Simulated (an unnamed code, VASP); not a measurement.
One calculation of MgCd2SO2, two programs

```
Mg Cd S O
1.0
     3.55629    0.00000    0.00000
    -1.77814    3.07984    0.00000
     0.00000    0.00000    9.78048
Mg Cd S O
1 2 1 2
Direct
  0.00000 0.00000 0.00000
  0.33333 0.66667 0.68979
  0.66667 0.33333 0.31021
  0.00000 0.00000 0.50000
  0.00000 0.00000 0.81059
  0.00000 0.00000 0.18941
```

Alike in both runs: task relaxation of cell and atoms; functional PBE; k mesh 12 × 12 × 4; occupations gaussian, width 0.1 eV; no spin polarisation.

|  | VASP | unnamed code |
| --- | --- | --- |
| version | VASP 6.6.1 | unnamed code |
| potentials or method | VASP PAW PBE potentials, release 64 (Mg, Cd, S, O) | scalar-relativistic, plane waves, PAW |
| plane-wave cutoff (eV) | 600 | 420 |
| valence electrons in the cell | 44 | 68 |

|  | VASP | unnamed code | unnamed code less VASP |
| --- | --- | --- | --- |
| gap on the k mesh at the Fermi level, each at its own relaxed structure (eV) | none | none | - |
| relaxed volume (Å³/atom) | 17.92 | 17.85 | -0.066 |
| relaxed length of the cell vector where the two differ most in proportion (Å) | 9.777 | 9.761 | -0.0156 |

A gap of «none» marks a metal or a gap that the smearing closes. VASP's potentials hold 44 valence electrons a cell and the unnamed code's 68, so a difference there can come from the potentials and not from the codes.

Cost of the runs:

- unnamed code: 172 s of wall time on 1 thread of an Intel Xeon at 2.5 GHz (Skylake/Cascade Lake), started by `dft run input.yaml --threads 1 --pin off --max-ram 2560MiB --backend cpu --events-out ev --progress --plain --runs-dir out`.

Each time is that of a single run on a host shared with other jobs, which can slow it. The unnamed code's time covers its whole relaxation, of 5 steps. The unnamed code was a development build. These times show the scale of the cost.
